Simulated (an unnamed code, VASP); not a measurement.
**One calculation of Bi2Te3, two programs**

File INCAR:

```
  PREC = Accurate
  ENCUT = 600
  EDIFF = 1E-6
  ISMEAR = 0
  SIGMA = 0.1
  LREAL = F
  LASPH = T
  NELM = 60
  ALGO = Fast
  ISIF = 3
  LWAVE = F
  LCHARG = F
  GGA = PE
  IBRION = 2
  NSW = 100
  EDIFFG = -0.01
```

KPOINTS

```
Automatic mesh
0
Gamma
  6 6 8
```

The input POSCAR:

```
Bi2Te3
1.0
    7.0263496742      0.0000000000      0.0000000000
   -3.5131748371      6.0849973138      0.0000000000
    0.0000000000      0.0000000000      4.5018208491
Bi Te
2 3
Direct
    0.3333333333      0.6666666667      0.0000000000
    0.6666666667      0.3333333333      0.5000000000
    0.1534917087      0.8465082913      0.5000000000
    0.1534917087      0.3069834175      0.5000000000
    0.6930165825      0.8465082913      0.5000000000
```

Input for the unnamed code:

```yaml
crystal:
  lattice:
    - [7.0263496742, 0.0, 0.0]
    - [-3.5131748371, 6.0849973138, 0.0]
    - [0.0, 0.0, 4.5018208491]
  atoms:
    - { symbol: Bi, position: [0.3333333333, 0.6666666667, 0.0] }
    - { symbol: Bi, position: [0.6666666667, 0.3333333333, 0.5] }
    - { symbol: Te, position: [0.1534917087, 0.8465082913, 0.5] }
    - { symbol: Te, position: [0.1534917087, 0.3069834175, 0.5] }
    - { symbol: Te, position: [0.6930165825, 0.8465082913, 0.5] }
basis:
  ecutwfc: 420
kpoints:
  mp_grid: { grid: [6, 6, 8] }
hamiltonian:
  xc: pbe
scf:
  occupations: { method: gaussian, width: 0.1 }
output:
  forces: true
  stress: true
  eigenvalues: true
relax:
  adjacent_minimum: "off"
  f_tol: 0.01
  max_steps: 80
  cell: { stress_tol: 0.05 }
```

Alike in both runs: task relaxation of cell and atoms; functional PBE; k mesh 6 × 6 × 8; occupations gaussian, width 0.1 eV; no spin polarisation.

```csv
,VASP,unnamed code
version,VASP 6.6.1,unnamed code
potentials or method,"VASP PAW PBE potentials, release 64 (Bi_d, Te)","scalar-relativistic, plane waves, PAW"
plane-wave cutoff (eV),600,420
valence electrons in the cell,48,78
```

```tsv
	VASP	unnamed code	unnamed code less VASP
gap on the k mesh at the Fermi level, each at its own relaxed structure (eV)	none	none	-
relaxed volume (Å³/atom)	38.12	38.20	+0.079
relaxed length of the cell vector where the two differ most in proportion (Å)	4.414	4.425	+0.0108
```

A gap of «none» marks a metal or a gap that the smearing closes. VASP's potentials hold 48 valence electrons a cell and the unnamed code's 78, so a difference there can come from the potentials and not from the codes.

Spin-orbit coupling is off throughout.

Time and hardware:

- unnamed code: 133 s of wall time on 1 thread of an Arm Neoverse V2, started by `dft run input.yaml --threads 1 --pin off --max-ram 2560MiB --backend cpu --events-out ev --progress --plain --runs-dir out`.

Each run was timed once on a shared host, so it is rough. The unnamed code's time covers its whole relaxation, of 5 steps. The unnamed code was a development build. These times show the scale of the cost.
